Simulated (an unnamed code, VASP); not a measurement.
# Be2H3: VASP beside the unnamed code

```xyz
10
Lattice="4.0616 -0.0005 0.0002 -1.9771 3.5670 0.0004 -0.1700 -2.2286 5.4522" Properties=species:S:1:pos:R:3 pbc="T T T"
Be    0.3807    0.1521    4.5896
Be   -0.4643    2.4555    1.1133
Be    1.3483    1.3108    0.7609
Be    2.5683   -1.1509    3.6881
H     1.3662   -0.9703    4.5556
H     1.2296    1.2315    4.1560
H    -0.5887   -0.0516    3.5715
H     0.3687    2.1785    2.2677
H     0.7553    0.0923    1.1872
H     2.6083    1.4418    1.3739
```

Change from the starting cell: the structure that the rattled corundum type (R-3c, No. 167) fell into.

Alike in both runs: functional PBE; k mesh 8 × 8 × 6; occupations gaussian, width 0.02 eV; no spin polarisation.

The unnamed code relaxed the structure, and its values are those at the end. VASP's run is a single point on that final structure, the one shown.

|  | VASP | unnamed code |
| --- | --- | --- |
| version | VASP 6.6.1 | unnamed code |
| potentials or method | VASP PAW PBE potentials, release 64 (Be, H) | scalar-relativistic, plane waves, PAW |
| plane-wave cutoff (eV) | 520 | 420 |
| valence electrons in the cell | 14 | 14 |

```tsv
	VASP	unnamed code	unnamed code less VASP
gap on the k mesh at the Fermi level (eV)	1.99	1.99	+0.002
least direct gap on the mesh (eV)	2.31	2.31	+0.002
pressure (GPa)	0.0	0.0	+0.05
rms of the force components (eV/Å)	0.005	0.003	-0.0023
```

With one functional, cell and mesh, what is left measures potentials, basis and numerics.

Cost of the runs:

- unnamed code: 35 s of wall time on 1 thread of an Intel Xeon 6975P-C (Granite Rapids), started by `dft run input.yaml --threads 1 --pin off --max-ram 2560MiB --backend cpu --events-out ev --progress --plain --runs-dir out`.

Each time is that of a single run on a host shared with other jobs, which can slow it. The unnamed code's time covers its whole relaxation, of 3 steps. The unnamed code was a development build.
